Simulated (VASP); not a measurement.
Wanted: the native input for a VASP 6.6.1 run.

```
Task                   : single point
Functional             : PBEsol
Potentials or basis    : VASP PAW PBE potentials, release 64 (Ni, O)
Cutoff                 : 520 eV
k mesh                 : 12 × 12 × 4
Occupations            : gaussian, width 0.05 eV
Spin                   : no spin polarisation
Dipole correction      : no
Further INCAR settings : ALGO = Normal; EDIFF = 1e-06; NBANDS = 31
```

The structure of NiO2 lies in POSCAR:

```
NiO2
1.0
    2.6963025667      0.0000000000      0.0000000000
   -1.3481512833      2.3350665190      0.0000000000
    0.0000000000      0.0000000000     11.5543772744
Ni O
2 4
Direct
    0.0000000000      0.0000000000      0.0000000000
    0.0000000000      0.0000000000      0.5000000000
    0.6666666667      0.3333333333      0.0860929541
    0.6666666667      0.3333333333      0.4139070459
    0.3333333333      0.6666666667      0.9139070459
    0.3333333333      0.6666666667      0.5860929541
```

This cell differs from its parent crystal: ratio of the length along z to the lengths across it x 1.1, volume and fractional coordinates fixed.

These files were run (other wordings do the same):

INCAR

```
SYSTEM = NiO2
PREC = Accurate
ENCUT = 520
EDIFF = 1E-6
ISMEAR = 0
SIGMA = 0.05
LREAL = .False.
LASPH = .True.
NELM = 80
ALGO = Normal
ISIF = 2
LWAVE = .False.
LCHARG = .False.
GGA = PS
NBANDS = 31
```

KPOINTS

```
regular mesh
0
Gamma
  12 12 4
  0 0 0
```

Potentials or basis: VASP PAW PBE potentials, release 64 (Ni, O).

Command:

```console
$ cat potpaw_PBE.64/Ni/POTCAR potpaw_PBE.64/O/POTCAR > POTCAR
$ mpirun -np 1 vasp_std > vasp.out
```

It gave:

```
Pressure               : 5.5 GPa
Largest force          : 0.309 eV/Å
Band gap on the k mesh : 1.33 eV (least direct gap 1.48 eV)
```

Caveat: the stress differs along the axes, from -3 to 10 GPa; the PAW data sets were made with another functional, which shifts forces and pressure a little; the run has no spin polarisation.

Run time: 3.4 min on 1 thread of Intel Xeon 8259CL, on a shared host, peak memory 0.25 GiB.
